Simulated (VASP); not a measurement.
# Cu in VASP: single point with LDA

Aim: the single point of Cu with LDA.

Program: VASP 6.6.1. These are calculated values, not measurements. Logs are shortened: lines on timing, memory, paths and dates and some standing lists are left out, and cuts for length are marked.

## Step 1: The cell of the first run

The cell holds a slab with vacuum, 5 atoms: a = 2.488 Å, b = 2.488 Å, c = 23.036 Å, α = 90.00°, β = 90.00°, γ = 90.00°.

## Step 2: Single point, LDA

The input, POSCAR:

```
Cu
1.0
    2.4876687211      0.0000000000      0.0000000000
    0.0000000000      2.4876687211      0.0000000000
    0.0000000000      0.0000000000     23.0362000000
Cu
5
Direct
    0.0000000000      0.0000000000      0.3472797232
    0.5000000000      0.5000000000      0.4236398614
    0.0000000000      0.0000000000      0.5000000000
    0.5000000000      0.5000000000      0.5763601386
    0.0000000000      0.0000000000      0.6527202768
```

The input, INCAR.step1:

```
PREC = Accurate
ENCUT = 520
EDIFF = 1E-6
ISMEAR = -1
SIGMA = 0.1
LREAL = F
LASPH = T
NELM = 100
ALGO = Normal
ISIF = 2
LWAVE = F
LCHARG = T
LMAXMIX = 4
LDIPOL = T
IDIPOL = 3
DIPOL = 0.5 0.5 0.500
NBANDS = 36
```

The input, KPOINTS.step1:

```
regular mesh
0
Gamma
  13 13 1
```

The input, INCAR.step2:

```
PREC = Accurate
ENCUT = 520
EDIFF = 1E-6
ISMEAR = -5
SIGMA = 0.1
LREAL = F
LASPH = T
NELM = 100
ALGO = Normal
ISIF = 2
LWAVE = F
LCHARG = F
LMAXMIX = 4
LDIPOL = T
IDIPOL = 3
DIPOL = 0.5 0.5 0.500
LORBIT = 11
NEDOS = 1001
ICHARG = 11
```

The input, KPOINTS.step2:

```
regular mesh
0
Gamma
  20 20 1
```

Potentials or basis: VASP PAW LDA potentials, release 64 (Cu).

Launch:

```
$ cat potpaw_LDA.64/Cu/POTCAR > POTCAR
$ cp INCAR.step1 INCAR
$ cp KPOINTS.step1 KPOINTS
$ mpirun -np 1 vasp_std > vasp.out
$ cp INCAR.step2 INCAR
$ cp KPOINTS.step2 KPOINTS
$ mpirun -np 1 vasp_std > vasp.out
```

OUTCAR:

```text
PREC = Accurate
   ENCUT = 520
   EDIFF = 1E-6
   ISMEAR = -5
   LREAL = F
   LASPH = T
   NELM = 100
   ISIF = 2
   LORBIT = 11
   ICHARG = 11

 ion  position               nearest neighbor table
   1  0.000  0.000  0.347-   2 2.49   2 2.49   2 2.49   2 2.49
   2  0.500  0.500  0.424-   1 2.49   1 2.49   1 2.49   1 2.49   3 2.49   3 2.49   3 2.49   3 2.49

   3  0.000  0.000  0.500-   2 2.49   4 2.49   2 2.49   4 2.49   2 2.49   4 2.49   2 2.49   4 2.49

   4  0.500  0.500  0.576-   5 2.49   5 2.49   5 2.49   5 2.49   3 2.49   3 2.49   3 2.49   3 2.49

   5  0.000  0.000  0.653-   4 2.49   4 2.49   4 2.49   4 2.49

  LATTYP: Found a simple tetragonal cell.
 ALAT       =     2.4876687211
 C/A-ratio  =     9.2601558257

  Lattice vectors:

 A1 = (   2.4876687211,   0.0000000000,   0.0000000000)
 A2 = (   0.0000000000,   2.4876687211,   0.0000000000)
 A3 = (   0.0000000000,   0.0000000000,  23.0362000000)

Analysis of symmetry for initial positions (statically):
=====================================================================
 Subroutine PRICEL returns:
 Original cell was already a primitive cell.

 Routine SETGRP: Setting up the symmetry group for a
 simple tetragonal supercell.

 Subroutine GETGRP returns: Found 16 space group operations
 (whereof 16 operations were pure point group operations)
 out of a pool of 16 trial point group operations.

The static configuration has the point symmetry D_4h.

Analysis of symmetry for dynamics (positions and initial velocities):
=====================================================================
 Subroutine PRICEL returns:
 Original cell was already a primitive cell.

 Routine SETGRP: Setting up the symmetry group for a
 simple tetragonal supercell.

 Subroutine GETGRP returns: Found 16 space group operations
 (whereof 16 operations were pure point group operations)
 out of a pool of 16 trial point group operations.

The dynamic configuration has the point symmetry D_4h.

 Subroutine INISYM returns: Found 16 space group operations
 (whereof 16 operations are pure point group operations),
 and found     1 'primitive' translations

----------------------------------------------------------------------------------------

                                     Primitive cell

  volume of cell :     142.5594

  direct lattice vectors                    reciprocal lattice vectors
     2.487668721  0.000000000  0.000000000     0.401982785  0.000000000  0.000000000
     0.000000000  2.487668721  0.000000000     0.000000000  0.401982785  0.000000000
     0.000000000  0.000000000 23.036200000     0.000000000  0.000000000  0.043409937

  length of vectors
     2.487668721  2.487668721 23.036200000     0.401982785  0.401982785  0.043409937

  position of ions in fractional coordinates (direct lattice)
     0.000000000  0.000000000  0.347279723
     0.500000000  0.500000000  0.423639861
     0.000000000  0.000000000  0.500000000
     0.500000000  0.500000000  0.576360139
     0.000000000  0.000000000  0.652720277

  ion indices of the primitive-cell ions
   primitive index   ion index
                 1           1
                 2           2
                 3           3
                 4           4
                 5           5

----------------------------------------------------------------------------------------

 KPOINTS: regular mesh

Automatic generation of k-mesh.
 Grid dimensions read from file:
 generate k-points for:   20   20    1

 Generating k-lattice:

  Cartesian coordinates                     Fractional coordinates (reciprocal lattice)
     0.020099139  0.000000000  0.000000000     0.050000000  0.000000000  0.000000000
     0.000000000  0.020099139  0.000000000     0.000000000  0.050000000  0.000000000
     0.000000000  0.000000000  0.043409937     0.000000000  0.000000000  1.000000000

  Length of vectors
     0.020099139  0.020099139  0.043409937

  Shift w.r.t. Gamma in fractional coordinates (k-lattice)
     0.000000000  0.000000000  0.000000000

 TETIRR: Found    610 inequivalent tetrahedra from     2400

 Subroutine IBZKPT returns following result:
 ===========================================

 Found     66 irreducible k-points:

 Following reciprocal coordinates:
            Coordinates               Weight
  0.000000  0.000000  0.000000      1.000000
  0.050000  0.000000  0.000000      4.000000
  0.100000  0.000000  0.000000      4.000000
  0.150000  0.000000  0.000000      4.000000
  0.200000  0.000000  0.000000      4.000000
  0.250000  0.000000  0.000000      4.000000
[... 16 lines left out ...]
  0.150000  0.100000  0.000000      8.000000
  0.200000  0.100000  0.000000      8.000000
 [... further k-points ...]
   k-points           NKPTS =     66   k-points in BZ     NKDIM =     66   number of bands    NBANDS=     33
   number of dos      NEDOS =   1001   number of ions     NIONS =      5
   total plane-waves  NPLWV =  72000
   dimension x,y,z NGX =    20 NGY =   20 NGZ =  180
   dimension x,y,z NGXF=    40 NGYF=   40 NGZF=  360
   ions per type =               5
   NGX,Y,Z   is equivalent  to a cutoff of  13.37, 13.37, 12.99 a.u.
   NGXF,Y,Z  is equivalent  to a cutoff of  26.73, 26.73, 25.98 a.u.
 SYSTEM =  unknown system
   PREC   = accura    normal or accurate (medium, high low for compatibility)
   ISTART =      0    job   : 0-new  1-cont  2-samecut
   ICHARG =     11    charge: 1-file 2-atom 10-const
   ISPIN  =      1    spin polarized calculation?
   LNONCOLLINEAR =      F non collinear calculations
   LSORBIT =      F    spin-orbit coupling
   LASPH  =      T    aspherical Exc in radial PAW
   ENCUT  =  520.0 eV  38.22 Ry    6.18 a.u.   4.63  4.63 42.83*2*pi/ulx,y,z
   NELM   =    100;   NELMIN=  2; NELMDL=  0     # of ELM steps
   EDIFF  = 0.1E-05   stopping-criterion for ELM
   LREAL  =      F    real-space projection
   EDIFFG = 0.1E-04   stopping-criterion for IOM
   NSW    =      0    number of steps for IOM
   IBRION =     -1    ionic relax: 0-MD 1-quasi-New 2-CG
   NFREE  =      0    steps in history (QN), initial steepest desc. (CG)
   ISIF   =      2    stress and relaxation
   ISYM   =      2    0-nonsym 1-usesym 2-fastsym
   POTIM  = 0.5000    time-step for ionic-motion
   TEBEG  =    0.0;   TEEND  =   0.0 temperature during run
   PSTRESS=    0.0 pullay stress
   NELECT =      55.0000    total number of electrons
   NUPDOWN=      -1.0000    fix difference up-down
   EMIN   =  10.00;   EMAX   =-10.00  energy-range for DOS
   EFERMI =   0.00;   METHOD = LEGACY
   ISMEAR =    -5;   SIGMA  =   0.10  broadening in eV -4-tet -1-fermi 0-gaus
   EFERMI_NEDOS =   21; number of points for ismear=-14 and -15
   IALGO  =     38    algorithm
   IMIX   =      4    mixing-type and parameters
     AMIX     =   0.40;   BMIX     =  1.00
     AMIX_MAG =   1.60;   BMIX_MAG =  1.00
  volume/ion in A,a.u.               =      28.51       192.41
  Fermi-wavevector in a.u.,A,eV,Ry     =   1.191783  2.252143 19.324981  1.420346
  Thomas-Fermi vector in A             =   2.327836
   LORBIT       =     11    0 simple, 1 ext, 2 COOP (PROOUT), +10 PAW based schemes
   GGA     = CA    functional components
   LHFCALC =     F    Hartree Fock is set to
   AEXX    =    0.0000 exact exchange contribution
   IVDW    =     0    specifies the selected vdW correction
   LEPSILON=     F    determine dielectric tensor
   LRPA    =     F    only Hartree local field effects (RPA)
 non-spin polarized calculation
 Fermi weights with tetrahedron method with Bloechl corrections
  energy-cutoff  :      520.00
  volume of cell :      142.56
 maximum number of plane-waves:      3909
 NGX is ok and might be reduce to    20

 number of electron      55.0000064 magnetization

 dipolmoment           0.000000      0.000000      0.000000 electrons x Angstroem

 Free energy of the ion-electron system (eV)
  ---------------------------------------------------
  ext. energy  EPLUGINS =         0.00000000
  ---------------------------------------------------
  free energy    TOTEN  =       -22.01299004 eV

  energy without entropy =      -22.01299004  energy(sigma->0) =      -22.01299004

 E-fermi :   0.2435     XC(G=0):  -6.0814

 val. band max:        0.2757537439   @ k =   0.5000   0.1500   0.0000
 cond. band min:       0.1863658412   @ k =   0.5000   0.0000   0.0000
 fundamental gap:     -0.0893879027
 Fermi energy:         0.2434680850

 k-point     1 :       0.0000    0.0000    0.0000
  band No.  band energies     occupation
      1      -9.3160      2.00000
      2      -8.0647      2.00000
      3      -6.3397      2.00000
      4      -5.0769      2.00000
      5      -5.0302      2.00000
      6      -4.5548      2.00000
[... 25 lines left out ...]
     32       4.8309      0.00000
     33       5.1778      0.00000

 k-point     2 :       0.0500    0.0000    0.0000
  band No.  band energies     occupation
      1      -9.2525      2.00000
      2      -8.0047      2.00000
      3      -6.2868      2.00000
      4      -5.0330      2.00000
      5      -4.9954      2.00000
      6      -4.5368      2.00000
[... 25 lines left out ...]
     32       4.8903      0.00000
     33       5.2419      0.00000

 k-point     3 :       0.1000    0.0000    0.0000
  band No.  band energies     occupation
      1      -9.0634      2.00000
      2      -7.8270      2.00000
      3      -6.1332      2.00000
      4      -4.9087      2.00000
      5      -4.8955      2.00000
      6      -4.4837      2.00000
[... 25 lines left out ...]
     32       5.0681      0.00000
     33       5.4342      0.00000

 k-point     4 :       0.1500    0.0000    0.0000
  band No.  band energies     occupation
      1      -8.7532      2.00000
      2      -7.5393      2.00000
      3      -5.8964      2.00000
      4      -4.7432      2.00000
      5      -4.7293      2.00000
      6      -4.3974      2.00000
[... 25 lines left out ...]
     32       5.3634      0.00000
     33       5.7544      0.00000

 k-point     5 :       0.2000    0.0000    0.0000
  band No.  band energies     occupation
      1      -8.3300      2.00000
      2      -7.1567      2.00000
      3      -5.6125      2.00000
      4      -4.5600      2.00000
      5      -4.5462      2.00000
      6      -4.2813      2.00000
[... 604 lines left out ...]
 k-point    22 :       0.1000    0.1000    0.0000
  band No.  band energies     occupation
      1      -8.8134      2.00000
      2      -7.5915      2.00000
      3      -5.9285      2.00000
      4      -4.7672      2.00000
      5      -4.7402      2.00000
      6      -4.4101      2.00000
[... 25 lines left out ...]
     32       5.3050      0.00000
     33       5.6904      0.00000

 k-point    23 :       0.1500    0.1000    0.0000
  band No.  band energies     occupation
      1      -8.5068      2.00000
      2      -7.3069      2.00000
      3      -5.6948      2.00000
      4      -4.6237      2.00000
      5      -4.5604      2.00000
      6      -4.3215      2.00000
[... 25 lines left out ...]
     32       5.5999      0.00000
     33       6.0102      0.00000

 k-point    24 :       0.2000    0.1000    0.0000
  band No.  band energies     occupation
      1      -8.0895      2.00000
      2      -6.9294      2.00000
      3      -5.4167      2.00000
      4      -4.4517      2.00000
      5      -4.3796      2.00000
      6      -4.2060      2.00000
[... 25 lines left out ...]
     32       6.0096      0.00000
     33       6.4567      0.00000

 [... further k-points ...]

------------------------ aborting loop because EDIFF is reached ----------------------------------------

 vacuum level on the upper side and lower side of the slab       (xc-potential included)        -0.097        -0.097

  FORCE on cell =-STRESS in cart. coord.  units (eV):
  Direction    XX          YY          ZZ          XY          YZ          ZX
  --------------------------------------------------------------------------------------
  -------------------------------------------------------------------------------------
  Total       -0.7203144     -0.7203144      0.5384702      0.0000000     -0.0000000      0.0000000
  in kB       -8.0953711     -8.0953711      6.0516851      0.0000000     -0.0000000      0.0000000
  external PRESSURE =      -3.3796857 kB  Pullay stress =       0.0000000 kB

 VOLUME and BASIS-vectors are now :
 -----------------------------------------------------------------------------
  energy-cutoff  :      520.00
  volume of cell :      142.56
      direct lattice vectors                 reciprocal lattice vectors
     2.487668721  0.000000000  0.000000000     0.401982785  0.000000000  0.000000000
     0.000000000  2.487668721  0.000000000     0.000000000  0.401982785  0.000000000
     0.000000000  0.000000000 23.036200000     0.000000000  0.000000000  0.043409937

 POSITION                                       TOTAL-FORCE (eV/Angst)
 -----------------------------------------------------------------------------------
      0.00000      0.00000      8.00001         0.000000      0.000000      0.221819
      1.24383      1.24383      9.75905        -0.000000      0.000000     -0.266709
      0.00000      0.00000     11.51810         0.000000     -0.000000     -0.000000
      1.24383      1.24383     13.27715         0.000000     -0.000000      0.266709
      0.00000      0.00000     15.03619        -0.000000     -0.000000     -0.221819
 -----------------------------------------------------------------------------------
    total drift:                               -0.000000     -0.000000      0.000000

  FREE ENERGIE OF THE ION-ELECTRON SYSTEM (eV)
  ---------------------------------------------------
  free  energy   TOTEN  =       -22.0129900399 eV

  energy  without entropy=      -22.0129900399  energy(sigma->0) =      -22.01299004

 vacuum level on the upper side and lower side of the slab         5.022         5.022

 total charge

# of ion       s       p       d       tot
------------------------------------------
    1        0.467   0.298   9.215   9.980
    2        0.476   0.439   9.189  10.103
    3        0.477   0.451   9.192  10.120
    4        0.476   0.439   9.189  10.103
    5        0.467   0.298   9.215   9.980
--------------------------------------------------
tot          2.363   1.923  45.999  50.286
```

Wall time 8.1 min (1 thread of Oxide Virtual Turin-like, shared host); peak memory 0.3 GiB.

What came out:

```
Valence electrons inside the program's atomic spheres : Cu 9.98, 10.10, 10.12 (each value once)
```
